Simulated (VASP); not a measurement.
# Cd2TeSe5 (P6/mmm) in VASP: a series of runs

Cd2TeSe5 is run at these levels: PBE; tasks: single point.

Program: VASP 6.6.1. These are calculated values, not measurements. Logs are shortened: lines on timing, memory, paths and dates and some standing lists are left out, and cuts for length are marked.

### Step 1. The cell of the first run

It takes space group P6/mmm (No. 191, hexagonal). Conventional cell: a = 4.825 Å, b = 4.825 Å, c = 11.417 Å, α = 90.00°, β = 90.00°, γ = 120.00°. Within 3.6 Å of Cd (site symmetry 6mm) lie 1 Te at 2.73 Å and 7 Se at 2.98 to 3.02 Å. Within 3.6 Å of Te (site symmetry 6/mmm) lie 2 Cd at 2.73 Å. Se (site symmetry 3m) has 7 Se at 2.79 to 3.64 Å and 3 Cd at 3.02 Å within 3.7 Å. Within 3.9 Å of Se (site symmetry 6/mmm) lie 2 Cd at 2.98 Å and 12 Se at 3.33 Å.

The cell was generated, and may not be a known phase.

### Step 2. Single point, PBE

File INCAR:

```
  PREC = Accurate
  ENCUT = 500
  EDIFF = 1E-6
  ISMEAR = 0
  SIGMA = 0.15
  LREAL = False
  LASPH = True
  NELM = 120
  ALGO = Normal
  ISIF = 2
  LWAVE = False
  LCHARG = False
  GGA = PE
  NBANDS = 40
  GGA_COMPAT = False
```

File KPOINTS:

```
Automatic mesh
0
Gamma
  3 3 2
```

File POSCAR:

```
Cd2TeSe5
1.0
    4.8247555741      0.0000000000      0.0000000000
   -2.4123777870      4.1783608942      0.0000000000
    0.0000000000      0.0000000000     11.4165003895
Cd Te Se
2 1 5
Direct
    0.0000000000      0.0000000000      0.2609533905
    0.0000000000      0.0000000000      0.7390466095
    0.0000000000      0.0000000000      0.5000000000
    0.3333333333      0.6666666667      0.8407330079
    0.3333333333      0.6666666667      0.1592669921
    0.6666666667      0.3333333333      0.1592669921
    0.6666666667      0.3333333333      0.8407330079
    0.0000000000      0.0000000000      0.0000000000
```

Potentials or basis: VASP PAW PBE potentials, release 64 (Cd, Te, Se).

The run is started by

```console
> cat potpaw_PBE.64/Cd/POTCAR potpaw_PBE.64/Te/POTCAR potpaw_PBE.64/Se/POTCAR > POTCAR
> mpirun -np 1 vasp_std > vasp.out
```

OUTCAR:

```text
PREC = Accurate
   ENCUT = 500
   EDIFF = 1E-6
   ISMEAR = 0
   LREAL = False
   LASPH = True
   NELM = 120
   ISIF = 2
   GGA = PE

 ion  position               nearest neighbor table
   1  0.000  0.000  0.261-   3 2.73   8 2.98   6 3.02   5 3.02   5 3.02   6 3.02   6 3.02   5 3.02

   2  0.000  0.000  0.739-   3 2.73   8 2.98   7 3.02   4 3.02   4 3.02   7 3.02   7 3.02   4 3.02

   3  0.000  0.000  0.500-   1 2.73   2 2.73
   4  0.333  0.667  0.841-   7 2.79   7 2.79   7 2.79   2 3.02   2 3.02   2 3.02
   5  0.333  0.667  0.159-   6 2.79   6 2.79   6 2.79   1 3.02   1 3.02   1 3.02
   6  0.667  0.333  0.159-   5 2.79   5 2.79   5 2.79   1 3.02   1 3.02   1 3.02
   7  0.667  0.333  0.841-   4 2.79   4 2.79   4 2.79   2 3.02   2 3.02   2 3.02
   8  0.000  0.000  0.000-   1 2.98   2 2.98

  LATTYP: Found a hexagonal cell.
 ALAT       =     4.8247555741
 C/A-ratio  =     2.3662339396

  Lattice vectors:

 A1 = (   4.8247555741,   0.0000000000,   0.0000000000)
 A2 = (  -2.4123777870,   4.1783608942,   0.0000000000)
 A3 = (   0.0000000000,   0.0000000000,  11.4165003895)

Analysis of symmetry for initial positions (statically):
=====================================================================
 Subroutine PRICEL returns:
 Original cell was already a primitive cell.

 Routine SETGRP: Setting up the symmetry group for a
 hexagonal supercell.

 Subroutine GETGRP returns: Found 24 space group operations
 (whereof 24 operations were pure point group operations)
 out of a pool of 24 trial point group operations.

The static configuration has the point symmetry D_6h.

Analysis of symmetry for dynamics (positions and initial velocities):
=====================================================================
 Subroutine PRICEL returns:
 Original cell was already a primitive cell.

 Routine SETGRP: Setting up the symmetry group for a
 hexagonal supercell.

 Subroutine GETGRP returns: Found 24 space group operations
 (whereof 24 operations were pure point group operations)
 out of a pool of 24 trial point group operations.

The dynamic configuration has the point symmetry D_6h.

 Subroutine INISYM returns: Found 24 space group operations
 (whereof 24 operations are pure point group operations),
 and found     1 'primitive' translations

----------------------------------------------------------------------------------------

                                     Primitive cell

  volume of cell :     230.1517

  direct lattice vectors                    reciprocal lattice vectors
     4.824755574  0.000000000  0.000000000     0.207264386  0.119664149  0.000000000
    -2.412377787  4.178360894  0.000000000     0.000000000  0.239328298  0.000000000
     0.000000000  0.000000000 11.416500389     0.000000000  0.000000000  0.087592517

  length of vectors
     4.824755574  4.824755574 11.416500389     0.239328298  0.239328298  0.087592517

  position of ions in fractional coordinates (direct lattice)
     0.000000000  0.000000000  0.260953390
     0.000000000  0.000000000  0.739046610
     0.000000000  0.000000000  0.500000000
     0.333333333  0.666666667  0.840733008
     0.333333333  0.666666667  0.159266992
     0.666666667  0.333333333  0.159266992
     0.666666667  0.333333333  0.840733008
     0.000000000  0.000000000  0.000000000

  ion indices of the primitive-cell ions
   primitive index   ion index
                 1           1
                 2           2
                 3           3
                 4           4
                 5           5
                 6           6
                 7           7
                 8           8

----------------------------------------------------------------------------------------

 KPOINTS: Automatic mesh

Automatic generation of k-mesh.
 Grid dimensions read from file:
 generate k-points for:    3    3    2

 Generating k-lattice:

  Cartesian coordinates                     Fractional coordinates (reciprocal lattice)
     0.069088129  0.039888050  0.000000000     0.333333333  0.000000000  0.000000000
     0.000000000  0.079776099  0.000000000     0.000000000  0.333333333  0.000000000
     0.000000000  0.000000000  0.043796258     0.000000000  0.000000000  0.500000000

  Length of vectors
     0.079776099  0.079776099  0.043796258

  Shift w.r.t. Gamma in fractional coordinates (k-lattice)
     0.000000000  0.000000000  0.000000000

 Subroutine IBZKPT returns following result:
 ===========================================

 Found      6 irreducible k-points:

 Following reciprocal coordinates:
            Coordinates               Weight
  0.000000  0.000000  0.000000      1.000000
  0.333333  0.000000  0.000000      6.000000
  0.333333  0.333333  0.000000      2.000000
  0.000000  0.000000  0.500000      1.000000
  0.333333  0.000000  0.500000      6.000000
  0.333333  0.333333  0.500000      2.000000
   k-points           NKPTS =      6   k-points in BZ     NKDIM =      6   number of bands    NBANDS=     40
   number of dos      NEDOS =    301   number of ions     NIONS =      8
   total plane-waves  NPLWV = 108864
   dimension x,y,z NGX =    36 NGY =   36 NGZ =   84
   dimension x,y,z NGXF=    72 NGYF=   72 NGZF=  168
   ions per type =               2   1   5
   NGX,Y,Z   is equivalent  to a cutoff of  12.40, 12.40, 12.23 a.u.
   NGXF,Y,Z  is equivalent  to a cutoff of  24.81, 24.81, 24.46 a.u.
 SYSTEM =  unknown system
   PREC   = accura    normal or accurate (medium, high low for compatibility)
   ISTART =      0    job   : 0-new  1-cont  2-samecut
   ICHARG =      2    charge: 1-file 2-atom 10-const
   ISPIN  =      1    spin polarized calculation?
   LNONCOLLINEAR =      F non collinear calculations
   LSORBIT =      F    spin-orbit coupling
   LASPH  =      T    aspherical Exc in radial PAW
   ENCUT  =  500.0 eV  36.75 Ry    6.06 a.u.   8.80  8.80 20.81*2*pi/ulx,y,z
   NELM   =    120;   NELMIN=  2; NELMDL= -5     # of ELM steps
   EDIFF  = 0.1E-05   stopping-criterion for ELM
   LREAL  =      F    real-space projection
   EDIFFG = 0.1E-04   stopping-criterion for IOM
   NSW    =      0    number of steps for IOM
   IBRION =     -1    ionic relax: 0-MD 1-quasi-New 2-CG
   NFREE  =      0    steps in history (QN), initial steepest desc. (CG)
   ISIF   =      2    stress and relaxation
   ISYM   =      2    0-nonsym 1-usesym 2-fastsym
   POTIM  = 0.5000    time-step for ionic-motion
   TEBEG  =    0.0;   TEEND  =   0.0 temperature during run
   PSTRESS=    0.0 pullay stress
   NELECT =      60.0000    total number of electrons
   NUPDOWN=      -1.0000    fix difference up-down
   EMIN   =  10.00;   EMAX   =-10.00  energy-range for DOS
   EFERMI =   0.00;   METHOD = LEGACY
   ISMEAR =     0;   SIGMA  =   0.15  broadening in eV -4-tet -1-fermi 0-gaus
   EFERMI_NEDOS =   21; number of points for ismear=-14 and -15
   IALGO  =     38    algorithm
   IMIX   =      4    mixing-type and parameters
     AMIX     =   0.40;   BMIX     =  1.00
     AMIX_MAG =   1.60;   BMIX_MAG =  1.00
  volume/ion in A,a.u.               =      28.77       194.14
  Fermi-wavevector in a.u.,A,eV,Ry     =   1.045812  1.976299 14.881015  1.093724
  Thomas-Fermi vector in A             =   2.180624
   LORBIT       =      0    0 simple, 1 ext, 2 COOP (PROOUT), +10 PAW based schemes
   GGA     = PE    functional components
   LHFCALC =     F    Hartree Fock is set to
   AEXX    =    0.0000 exact exchange contribution
   IVDW    =     0    specifies the selected vdW correction
   LEPSILON=     F    determine dielectric tensor
   LRPA    =     F    only Hartree local field effects (RPA)
 non-spin polarized calculation
 Gauss-broadening in eV      SIGMA  =   0.15
  energy-cutoff  :      500.00
  volume of cell :      230.15
 maximum number of plane-waves:      5898
 NGX is ok and might be reduce to    36

 number of electron      60.0000007 magnetization

 Free energy of the ion-electron system (eV)
  ---------------------------------------------------
  ext. energy  EPLUGINS =         0.00000000
  ---------------------------------------------------
  free energy    TOTEN  =       -19.43607300 eV

  energy without entropy =      -19.33786656  energy(sigma->0) =      -19.38696978

 E-fermi :   2.2395     XC(G=0):  -8.9194

 val. band max:        2.1578335954   @ k =   0.3333   0.0000   0.5000
 cond. band min:       2.2614869577   @ k =   0.0000   0.0000   0.0000
 fundamental gap:      0.1036533624
 Fermi energy:         2.2394935768

 k-point     1 :       0.0000    0.0000    0.0000
  band No.  band energies     occupation
      1     -12.6778      2.00000
      2     -12.2004      2.00000
      3      -9.8846      2.00000
      4      -8.6017      2.00000
      5      -8.4398      2.00000
      6      -8.0474      2.00000
[... 32 lines left out ...]
     39       8.4863      0.00000
     40       8.4864      0.00000

 k-point     2 :       0.3333    0.0000    0.0000
  band No.  band energies     occupation
      1     -11.9936      2.00000
      2     -11.6093      2.00000
      3     -10.2467      2.00000
      4      -9.6684      2.00000
      5      -9.6528      2.00000
      6      -7.9648      2.00000
[... 32 lines left out ...]
     39       7.3577      0.00000
     40       7.9118      0.00000

 k-point     3 :       0.3333    0.3333    0.0000
  band No.  band energies     occupation
      1     -10.9211      2.00000
      2     -10.9211      2.00000
      3     -10.7227      2.00000
      4     -10.7227      2.00000
      5     -10.4215      2.00000
      6      -7.9231      2.00000
[... 32 lines left out ...]
     39       7.4330      0.00000
     40       8.3254      0.00000

 k-point     4 :       0.0000    0.0000    0.5000
  band No.  band energies     occupation
      1     -12.6771      2.00000
      2     -12.2012      2.00000
      3      -9.8842      2.00000
      4      -8.6017      2.00000
      5      -8.4398      2.00000
      6      -8.0674      2.00000
[... 32 lines left out ...]
     39       8.5666      0.00000
     40       8.5666      0.00000

 k-point     5 :       0.3333    0.0000    0.5000
  band No.  band energies     occupation
      1     -11.9931      2.00000
      2     -11.6098      2.00000
      3     -10.2458      2.00000
      4      -9.6682      2.00000
      5      -9.6532      2.00000
      6      -7.9917      2.00000
[... 32 lines left out ...]
     39       8.0754      0.00000
     40       8.1441      0.00000

 k-point     6 :       0.3333    0.3333    0.5000
  band No.  band energies     occupation
      1     -10.9210      2.00000
      2     -10.9210      2.00000
      3     -10.7227      2.00000
      4     -10.7227      2.00000
      5     -10.4197      2.00000
      6      -7.9555      2.00000
[... 32 lines left out ...]
     39       8.8444      0.00000
     40       8.9610      0.00000

------------------------ aborting loop because EDIFF is reached ----------------------------------------

  FORCE on cell =-STRESS in cart. coord.  units (eV):
  Direction    XX          YY          ZZ          XY          YZ          ZX
  --------------------------------------------------------------------------------------
  -------------------------------------------------------------------------------------
  Total        0.5561815      0.5561815      1.2345694      0.0000000      0.0000000      0.0000000
  in kB        3.8717998      3.8717998      8.5943263      0.0000000      0.0000000      0.0000000
  external PRESSURE =       5.4459753 kB  Pullay stress =       0.0000000 kB

 VOLUME and BASIS-vectors are now :
 -----------------------------------------------------------------------------
  energy-cutoff  :      500.00
  volume of cell :      230.15
      direct lattice vectors                 reciprocal lattice vectors
     4.824755574  0.000000000  0.000000000     0.207264386  0.119664149  0.000000000
    -2.412377787  4.178360894  0.000000000     0.000000000  0.239328298  0.000000000
     0.000000000  0.000000000 11.416500389     0.000000000  0.000000000  0.087592517

 POSITION                                       TOTAL-FORCE (eV/Angst)
 -----------------------------------------------------------------------------------
      0.00000      0.00000      2.97917        -0.000000      0.000000      0.045007
      0.00000      0.00000      8.43733         0.000000     -0.000000     -0.045007
      0.00000      0.00000      5.70825         0.000000      0.000000      0.000000
     -0.00000      2.78557      9.59823        -0.000000      0.000000      0.063623
     -0.00000      2.78557      1.81827         0.000000     -0.000000     -0.063623
      2.41238      1.39279      1.81827        -0.000000      0.000000     -0.063623
      2.41238      1.39279      9.59823         0.000000      0.000000      0.063623
      0.00000      0.00000      0.00000         0.000000      0.000000      0.000000
 -----------------------------------------------------------------------------------
    total drift:                               -0.000000     -0.000000      0.000000

  FREE ENERGIE OF THE ION-ELECTRON SYSTEM (eV)
  ---------------------------------------------------
  free  energy   TOTEN  =       -19.4360730024 eV

  energy  without entropy=      -19.3378665605  energy(sigma->0) =      -19.38696978
```

It took 74 s on 1 thread of Intel Xeon (Emerald Rapids), shared host; peak memory 0.33 GiB.

What came out:

- Free energy: -19.4361 eV
- Pressure: 0.5 GPa
- Largest force: 0.064 eV/Å
- Band gap on the k mesh: zero (bands 30 and 31 overlap by 0.32 eV)

Forces on the atoms (eV/Å):
```
Cd   0.000  0.000  0.045
Cd   0.000  0.000 -0.045
Te   0.000  0.000  0.000
Se   0.000  0.000  0.064
Se   0.000  0.000 -0.064
Se   0.000  0.000 -0.064
Se   0.000  0.000  0.064
Se   0.000  0.000  0.000
```

Caveat: the k points lie up to 0.50 Å⁻¹ apart; semilocal functionals underestimate gaps, and a narrow one can read as zero; spin-orbit coupling is left out, which moves the levels of the heavy elements.

(Part 1 of 2 ends here.)

The gap in the log of VASP goes by the Fermi energy; the results here count the filled bands.